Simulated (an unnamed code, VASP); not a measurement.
## Ru2RhAu2: VASP beside the unnamed code

```xyz
20
Lattice="4.1773 -2.3833 -4.5464 4.2252 -2.4442 4.6247 -1.3970 -7.2349 0.0420" Properties=species:S:1:pos:R:3 pbc="T T T"
Ru    4.1498   -5.6432   -3.5188
Ru    5.6630   -8.0820    1.1313
Ru    2.8697   -7.9792   -3.2924
Ru    2.7866   -3.3387   -3.2663
Ru    2.7579   -8.1224    1.1132
Ru    2.8432   -6.4618    3.5784
Ru    1.3958   -3.9722   -1.0863
Ru    4.1884   -8.7849   -1.0876
Rh    1.3693   -5.6627    1.2595
Rh    2.7054   -3.1475    1.0901
Rh   -0.0165   -8.0027    1.2533
Rh    2.8249   -1.6530   -1.1311
Au    4.1702   -5.7133    1.2674
Au    4.2521  -10.4689    1.2376
Au    5.6473   -6.4410   -1.0965
Au    2.7463   -6.4200   -1.1045
Au    4.2464   -4.0201    3.5342
Au    5.6347  -11.1991   -1.0416
Au    4.1996   -4.0153   -1.0971
Au    0.0009   -6.3593   -1.1121
```

Alike in both runs: functional PBE; k mesh 3 × 3 × 3; occupations gaussian, width 0.1 eV; no spin polarisation.

The unnamed code relaxed the structure, and its values are those at the end. VASP's run is a single point on that final structure, the one shown.

```csv
,VASP,unnamed code
version,VASP 6.6.1,unnamed code
potentials or method,"VASP PAW PBE potentials, release 64 (Ru_pv, Rh_pv, Au)","scalar-relativistic, plane waves, PAW"
plane-wave cutoff (eV),520,420
valence electrons in the cell,260,348
```

The unnamed code gave:

```
gap on the k mesh at the Fermi level (eV) : none
pressure (GPa)                            : -0.1
rms of the force components (eV/Å)        : 0.009
```

Problem. What did VASP give for the same quantities?

Solution. gap on the k mesh at the Fermi level (eV): none; pressure (GPa): -0.3; rms of the force components (eV/Å): 0.010.

A gap of «none» marks a metal or a gap that the smearing closes. The functional is the same, so the differences come from potentials, cutoffs and numerics. VASP's potentials hold 260 valence electrons a cell and the unnamed code's 348, so a difference there can come from the potentials and not from the codes.

Neither program's run includes spin-orbit coupling.

Run times:

- unnamed code: 169 s of wall time on 4 threads of an Arm Neoverse V1, started by `dft run input.yaml --threads 4 --pin off --max-ram 9216MiB --backend cpu --events-out ev --progress --plain --runs-dir out`.

Each time is that of a single run on a host shared with other jobs, which can slow it. The unnamed code's time covers its whole relaxation, of 4 steps. The unnamed code was a development build. These times show the scale of the cost.
